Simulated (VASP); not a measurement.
Runs of VASP 6.6.1 on KCl. The structure is that of space group Fm-3m (No. 225), or close to it. The cells are those of the table. 

```tsv
cell	gap on the mesh (eV)	pressure (GPa)
a = 4.458, b = 4.458, c = 4.431 Å, angles 59.8, 59.8, 90.0°, 2 atoms	5.04	-0.3
a = 4.392, b = 4.392, c = 4.410 Å, angles 60.1, 60.1, 90.0°, 2 atoms	5.12	0.2
a = 4.326, b = 4.326, c = 4.383 Å, angles 60.4, 60.4, 90.0°, 2 atoms	5.20	0.8
a = 4.436, b = 4.436, c = 4.419 Å, angles 59.9, 59.9, 90.0°, 2 atoms	5.07	-0.1
a = 4.326, b = 4.326, c = 4.397 Å, angles 60.5, 60.5, 90.0°, 2 atoms	5.18	0.7
a = 4.370, b = 4.370, c = 4.405 Å, angles 60.3, 60.3, 90.0°, 2 atoms	5.14	(a)
a = 4.392, b = 4.392, c = 4.409 Å, angles 60.1, 60.1, 90.0°, 2 atoms	5.12	0.2
a = 4.458, b = 4.458, c = 4.423 Å, angles 59.7, 59.7, 90.0°, 2 atoms	(b)	-0.2
a = 4.370, b = 4.370, c = 4.399 Å, angles 60.2, 60.2, 90.0°, 2 atoms	5.15	0.4
a = 4.436, b = 4.436, c = 4.420 Å, angles 59.9, 59.9, 90.0°, 2 atoms	5.07	-0.1
```

Alike in all rows: task single point; level PBEsol; potentials or basis VASP PAW PBE potentials, release 64 (K_sv, Cl); no spin polarisation; k mesh 6 × 6 × 6; cutoff (eV) 500; smearing gaussian 0.01 eV.

Problem. Fill in the values left out.

Solution. (a) 0.3; (b) 5.05.

Caveats: the PAW data sets were made with another functional, which shifts forces and pressure a little.

Cost: 10 timed runs behind this (PBEsol single point; inputs of 2 atoms) needed 29 to 49 s of wall time each (median 33 s), on one MPI rank of AMD EPYC 7R13. Launch command: `mpirun -np 1 vasp_std > vasp.out`. The hosts were shared with other jobs.
